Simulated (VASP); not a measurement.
# GaN (Fm-3m) in VASP: settings compared

Aim: see how the results for GaN move with the level of theory and the settings. Levels: PBE, PBEsol. Tasks: dielectric tensor, elastic constants.

Program: VASP 6.6.1. These are calculated values, not measurements. Logs are shortened: lines on timing, memory, paths and dates and some standing lists are left out, and cuts for length are marked.

## (1) The cell of the first run

It takes space group Fm-3m (No. 225, cubic). Conventional cell: a = 4.270 Å, b = 4.270 Å, c = 4.270 Å, α = 90.00°, β = 90.00°, γ = 90.00°. Ga (site symmetry m-3m) has 6 N at 2.14 Å within 2.8 Å. Within 2.8 Å of N (site symmetry m-3m) lie 6 Ga at 2.14 Å.

## (2) Dielectric tensor, PBE

File INCAR:

```
PREC     = Accurate       # precision mode
ENCUT    = 520            # plane-wave cutoff, eV
EDIFF    = 1E-8           # SCF threshold, eV
ISMEAR   = 0              # smearing method
SIGMA    = 0.01           # smearing width, eV
LREAL    = F              # projectors in reciprocal space
LASPH    = T              # aspherical terms in the spheres
NELM     = 60             # most SCF steps
ALGO     = Normal         # electronic algorithm
ISIF     = 2              # what is computed and relaxed
LWAVE    = F              # write WAVECAR
LCHARG   = F              # write CHGCAR
GGA      = PE             # functional
LEPSILON = T              # dielectric tensor by DFPT
```

File KPOINTS:

```
regular mesh
0
Gamma
  11 11 11
```

File POSCAR:

```
GaN
1.0
    0.0000000000      2.1352350000      2.1352350000
    2.1352350000      0.0000000000      2.1352350000
    2.1352350000      2.1352350000      0.0000000000
Ga N
1 1
Direct
    0.0000000000      0.0000000000      0.0000000000
    0.5000000000      0.5000000000      0.5000000000
```

Potentials or basis: VASP PAW PBE potentials, release 64 (Ga_d, N).

Started as:

```console
cat potpaw_PBE.64/Ga_d/POTCAR potpaw_PBE.64/N/POTCAR > POTCAR
mpirun -np 1 vasp_std > vasp.out
```

OUTCAR:

```text
PREC = Accurate
   ENCUT = 520
   EDIFF = 1E-8
   ISMEAR = 0
   LREAL = F
   LASPH = T
   NELM = 60
   ISIF = 2
   GGA = PE
   LEPSILON = T

 ion  position               nearest neighbor table
   1  0.000  0.000  0.000-   2 2.14   2 2.14   2 2.14   2 2.14   2 2.14   2 2.14
   2  0.500  0.500  0.500-   1 2.14   1 2.14   1 2.14   1 2.14   1 2.14   1 2.14

  LATTYP: Found a face centered cubic cell.
 ALAT       =     4.2704700000

  Lattice vectors:

 A1 = (   0.0000000000,   2.1352350000,   2.1352350000)
 A2 = (   2.1352350000,   0.0000000000,   2.1352350000)
 A3 = (   2.1352350000,   2.1352350000,   0.0000000000)

Analysis of symmetry for initial positions (statically):
=====================================================================
 Subroutine PRICEL returns:
 Original cell was already a primitive cell.

 Routine SETGRP: Setting up the symmetry group for a
 face centered cubic supercell.

 Subroutine GETGRP returns: Found 48 space group operations
 (whereof 48 operations were pure point group operations)
 out of a pool of 48 trial point group operations.

The static configuration has the point symmetry O_h .

Analysis of symmetry for dynamics (positions and initial velocities):
=====================================================================
 Subroutine PRICEL returns:
 Original cell was already a primitive cell.

 Routine SETGRP: Setting up the symmetry group for a
 face centered cubic supercell.

 Subroutine GETGRP returns: Found 48 space group operations
 (whereof 48 operations were pure point group operations)
 out of a pool of 48 trial point group operations.

The dynamic configuration has the point symmetry O_h .

 Subroutine INISYM returns: Found 48 space group operations
 (whereof 48 operations are pure point group operations),
 and found     1 'primitive' translations

----------------------------------------------------------------------------------------

                                     Primitive cell

  volume of cell :      19.4700

  direct lattice vectors                    reciprocal lattice vectors
     0.000000000  2.135235000  2.135235000    -0.234166263  0.234166263  0.234166263
     2.135235000  0.000000000  2.135235000     0.234166263 -0.234166263  0.234166263
     2.135235000  2.135235000  0.000000000     0.234166263  0.234166263 -0.234166263

  length of vectors
     3.019678296  3.019678296  3.019678296     0.405587864  0.405587864  0.405587864

  position of ions in fractional coordinates (direct lattice)
     0.000000000  0.000000000  0.000000000
     0.500000000  0.500000000  0.500000000

  ion indices of the primitive-cell ions
   primitive index   ion index
                 1           1
                 2           2

----------------------------------------------------------------------------------------

 KPOINTS: regular mesh

Automatic generation of k-mesh.
 Grid dimensions read from file:
 generate k-points for:   11   11   11

 Generating k-lattice:

  Cartesian coordinates                     Fractional coordinates (reciprocal lattice)
    -0.021287842  0.021287842  0.021287842     0.090909091  0.000000000  0.000000000
     0.021287842 -0.021287842  0.021287842     0.000000000  0.090909091  0.000000000
     0.021287842  0.021287842 -0.021287842     0.000000000  0.000000000  0.090909091

  Length of vectors
     0.036871624  0.036871624  0.036871624

  Shift w.r.t. Gamma in fractional coordinates (k-lattice)
     0.000000000  0.000000000  0.000000000

 Subroutine IBZKPT returns following result:
 ===========================================

[... 76 lines left out ...]
   LEPSILON=     T    determine dielectric tensor
   LRPA    =     F    only Hartree local field effects (RPA)
 non-spin polarized calculation
 Gauss-broadening in eV      SIGMA  =   0.01
  energy-cutoff  :      520.00
  volume of cell :       19.47
 maximum number of plane-waves:       534
   NGX = 11   NGY = 11   NGZ = 11

--------------------------------------- Ionic step        1  -------------------------------------------

 number of electron      18.0000005 magnetization

 E-fermi :   7.5906     XC(G=0): -12.9044

 val. band max:        7.5261910095   @ k =  -0.1818   0.1818   0.0000
 cond. band min:       8.0668679361   @ k =   0.4545   0.4545   0.0000
 fundamental gap:      0.5406769265
 Fermi energy:         7.5905906460

 k-point     1 :       0.0000    0.0000    0.0000
  band No.  band energies     occupation
      1      -9.4813      2.00000
      2      -6.4857      2.00000
      3      -6.4857      2.00000
      4      -6.4857      2.00000
      5      -6.3986      2.00000
      6      -6.3986      2.00000
      7       7.0379      2.00000
      8       7.0379      2.00000
      9       7.0379      2.00000
     10       9.4034      0.00000
     11      22.0603      0.00000
     12      22.0603      0.00000
     13      22.0603      0.00000
[... 354 lines left out ...]
  band No.  band energies     occupation
      1      -8.0461      2.00000
      2      -6.5366      2.00000
      3      -6.5343      2.00000
      4      -6.5178      2.00000
      5      -6.4020      2.00000
      6      -6.1911      2.00000
      7       2.6825      2.00000
      8       5.2646      2.00000
      9       7.5262      2.00000
     10      13.3239      0.00000
     11      15.9385      0.00000
     12      17.3223      0.00000
     13      17.9841      0.00000

 [... further k-points ...]

  FORCE on cell =-STRESS in cart. coord.  units (eV):
  Direction    XX          YY          ZZ          XY          YZ          ZX
  --------------------------------------------------------------------------------------
  -------------------------------------------------------------------------------------
  Total        0.0515567      0.0515567      0.0515567     -0.0000000      0.0000000      0.0000000
  in kB        4.2425649      4.2425649      4.2425649     -0.0000000      0.0000000      0.0000000
  external PRESSURE =       4.2425649 kB  Pullay stress =       0.0000000 kB

 VOLUME and BASIS-vectors are now :
 -----------------------------------------------------------------------------
  energy-cutoff  :      520.00
  volume of cell :       19.47
      direct lattice vectors                 reciprocal lattice vectors
     0.000000000  2.135235000  2.135235000    -0.234166263  0.234166263  0.234166263
     2.135235000  0.000000000  2.135235000     0.234166263 -0.234166263  0.234166263
     2.135235000  2.135235000  0.000000000     0.234166263  0.234166263 -0.234166263

 POSITION                                       TOTAL-FORCE (eV/Angst)
 -----------------------------------------------------------------------------------
      0.00000      0.00000      0.00000        -0.000000      0.000000     -0.000000
      2.13524      2.13524      2.13524         0.000000     -0.000000      0.000000
 -----------------------------------------------------------------------------------
    total drift:                                0.000000     -0.000000     -0.000000

  FREE ENERGIE OF THE ION-ELECTRON SYSTEM (eV)
  ---------------------------------------------------
  free  energy   TOTEN  =       -11.2066782605 eV

  energy  without entropy=      -11.2066782605  energy(sigma->0) =      -11.20667826

 HEAD OF MICROSCOPIC STATIC DIELECTRIC TENSOR (INDEPENDENT PARTICLE, excluding Hartree and local field effects)
 ------------------------------------------------------
           8.713316    -0.000000    -0.000000
          -0.000000     8.713316    -0.000000
          -0.000000     0.000000     8.713316
 ------------------------------------------------------

 Free energy of the ion-electron system (eV)
  ---------------------------------------------------
  ---------------------------------------------------
  free energy    TOTEN  =        -0.43134596 eV

  energy without entropy =       -0.43134596

------------------------ aborting loop because EDIFF is reached ----------------------------------------

--------------------------------------- Ionic step        2  -------------------------------------------

------------------------ aborting loop because EDIFF is reached ----------------------------------------

--------------------------------------- Ionic step        3  -------------------------------------------

 Free energy of the ion-electron system (eV)
  ---------------------------------------------------
  ---------------------------------------------------
  free energy    TOTEN  =        -0.43134573 eV

  energy without entropy =       -0.43134573

------------------------ aborting loop because EDIFF is reached ----------------------------------------

 PIEZOELECTRIC TENSOR FIELD DIRECTION 3  (e Angst)
 -----------------------------------------------------------------------------
     0.00016  0.00000  0.00000           ( -0.00002  0.00000  0.00000)
     0.00000  0.00016 -0.00000           (  0.00000 -0.00002 -0.00000)
    -0.00000  0.00000 -0.00014           (  0.00000 -0.00000 -0.00002)

 PIEZOELECTRIC TENSOR FIELD DIRECTION 3  (C/m^2)
 -----------------------------------------------------------------------------
     0.00013  0.00000  0.00000
     0.00000  0.00013 -0.00000
    -0.00000  0.00000 -0.00011

 MACROSCOPIC STATIC DIELECTRIC TENSOR (including local field effects in DFT)
 ------------------------------------------------------
           8.531894     0.000000    -0.000000
           0.000000     8.531894    -0.000000
           0.000000     0.000000     8.531894
 ------------------------------------------------------

 PIEZOELECTRIC TENSOR (including local field effects)  for field in x, y, z        (e  Angst)
          XX          YY          ZZ          XY          YZ          ZX
  --------------------------------------------------------------------------------
  x     0.00000     0.00000     0.00000     0.00000     0.00000     0.00000
  y     0.00000     0.00000     0.00000     0.00000     0.00000     0.00000
  z     0.00000     0.00000     0.00000     0.00000     0.00000     0.00000

 PIEZOELECTRIC TENSOR (including local field effects)  for field in x, y, z        (C/m^2)
          XX          YY          ZZ          XY          YZ          ZX
  --------------------------------------------------------------------------------
  x     0.00000     0.00000     0.00000     0.00000     0.00000     0.00000
  y     0.00000     0.00000     0.00000     0.00000     0.00000     0.00000
  z     0.00000     0.00000     0.00000     0.00000     0.00000     0.00000

 BORN EFFECTIVE CHARGES (including local field effects) (in |e|, cummulative output)
 ---------------------------------------------------------------------------------
 ion    1
    1     3.61912     0.00000     0.00000
    2    -0.00000     3.61912     0.00000
    3     0.00000     0.00000     3.61912
 ion    2
    1    -3.61912    -0.00000     0.00000
    2     0.00000    -3.61912     0.00000
    3     0.00000     0.00000    -3.61912
```

Run time: 4.8 min. Hardware: 1 thread of Intel Xeon 8259CL, shared host; peak memory 0.22 GiB.

Results:

```
Band gap on the k mesh                  : 0.54 eV (least direct gap 2.37 eV)
Electronic dielectric tensor (diagonal) : 8.53
Born charges (mean of the diagonal)     : Ga +3.62; N -3.62 e
```

Electronic dielectric tensor:
```
8.53 0.00 0.00
0.00 8.53 0.00
0.00 0.00 8.53
```

Born effective charge tensors (e):
atom 1, Ga
```
3.62 0.00 0.00
0.00 3.62 0.00
0.00 0.00 3.62
```
atom 2, N
```
-3.62  0.00  0.00
 0.00 -3.62  0.00
 0.00  0.00 -3.62
```

Caveat: the gap is small at this level, which inflates the dielectric constant; an odd mesh through Γ misses points on the zone boundary, where band edges can lie.

## (3) Elastic constants, PBE

File INCAR:

```
PREC = Accurate ; ENCUT = 600
EDIFF = 1E-8 ; ISMEAR = 0
SIGMA = 0.01 ; LREAL = False
LASPH = True ; NELM = 100
ALGO = Normal ; ISIF = 3
LWAVE = False ; LCHARG = True
GGA = PE ; NBANDS = 16
IBRION = 6 ; NFREE = 2
POTIM = 0.015 ; NSW = 1
```

File KPOINTS:

```
Automatic mesh
0
Gamma
  8 8 8
```

POSCAR is that of step 2.

Potentials or basis: VASP PAW PBE potentials, release 64 (Ga_d, N).

Started as:

```console
cat potpaw_PBE.64/Ga_d/POTCAR potpaw_PBE.64/N/POTCAR > POTCAR
mpirun -np 1 vasp_std > vasp.out
```

Wall time 6.6 min (1 thread of Intel Xeon 8259CL, shared host); peak memory 0.23 GiB.

It converged, with:

| Item | Value |
| --- | --- |
| Elastic constants C11, C12, C44 | 316, 157, 204 GPa |
| Voigt bulk modulus | 210 GPa |
| Highest phonon frequency at Γ, LO-TO splitting left out | 212 cm⁻¹ |

Phonon frequencies in cm⁻¹ (negative: imaginary):
| q point | frequencies |
| --- | --- |
| (0.000, 0.000, 0.000) | 0 0 0 212 212 212 |

Elastic tensor in Voigt notation (GPa, in the Cartesian axes of the cell as first typed):
```
316 157 157   0   0   0
157 316 157   0   0   0
157 157 316   0   0   0
  0   0   0 204   0   0
  0   0   0   0 204   0
  0   0   0   0   0 204
```

Clamped-ion elastic tensor (GPa):
```
316 157 157   0   0   0
157 316 157   0   0   0
157 157 316   0   0   0
  0   0   0 204   0   0
  0   0   0   0 204   0
  0   0   0   0   0 204
```

## (4) Elastic constants, PBEsol

File INCAR:

```
SYSTEM = GaN
  PREC = Accurate
  ENCUT = 600
  EDIFF = 1E-8
  ISMEAR = 0
  SIGMA = 0.01
  LREAL = .FALSE.
  LASPH = .TRUE.
  NELM = 100
  ALGO = Normal
  ISIF = 3
  LWAVE = .FALSE.
  LCHARG = .FALSE.
  GGA = PS
  IBRION = 6
  NFREE = 2
  POTIM = 0.015
  NSW = 1
```

File KPOINTS:

```
regular mesh
0
G
  8 8 8
  0 0 0
```

POSCAR is that of step 3.

Started as:

```console
cat potpaw_PBE.64/Ga_d/POTCAR potpaw_PBE.64/N/POTCAR > POTCAR
mpirun -np 1 vasp_std > vasp.out
```

It took 4.9 min on 1 thread of Intel Xeon 8259CL, shared host; peak memory 0.22 GiB.

The run converged. Its results:

```yaml
Elastic_constants_C11_C12_C44: 292, 149, 205 GPa
Voigt_bulk_modulus: 197 GPa
Highest_phonon_frequency_at_Γ_LO-TO_splitting_left_out: 191 cm⁻¹
```

Phonon frequencies in cm⁻¹ (negative: imaginary):
```csv
q point,frequencies
"(0.000, 0.000, 0.000)",0 0 0 191 191 191
```

Elastic tensor in Voigt notation (GPa, in the Cartesian axes of the cell as first typed):
```
292 149 149   0   0   0
149 292 149   0   0   0
149 149 292   0   0   0
  0   0   0 205   0   0
  0   0   0   0 205   0
  0   0   0   0   0 205
```

Clamped-ion elastic tensor (GPa):
```
292 149 149   0   0   0
149 292 149   0   0   0
149 149 292   0   0   0
  0   0   0 205   0   0
  0   0   0   0 205   0
  0   0   0   0   0 205
```

Pressure term: the cell is under a tension of 7.5 GPa (a pressure of −7.5 GPa), the mean of the first three numbers on the first "in kB" line of OUTCAR. That line isn't among those quoted here. With IBRION = 6, VASP's tables follow a convention in which the nine constants of the upper-left block (C11, C12, …, C33) lack the cell's pressure, while stability, moduli and sound speeds follow from the slopes of stress against strain, which include it. So 7.5 GPa was taken from those nine, and the others, such as C44, are unchanged. That makes C11 292 GPa in place of 299, and the Voigt bulk modulus 197 GPa in place of 204.

Caveat: the cell is under stress, which shifts elastic constants; the PAW data sets were made with another functional, which shifts forces and pressure a little.
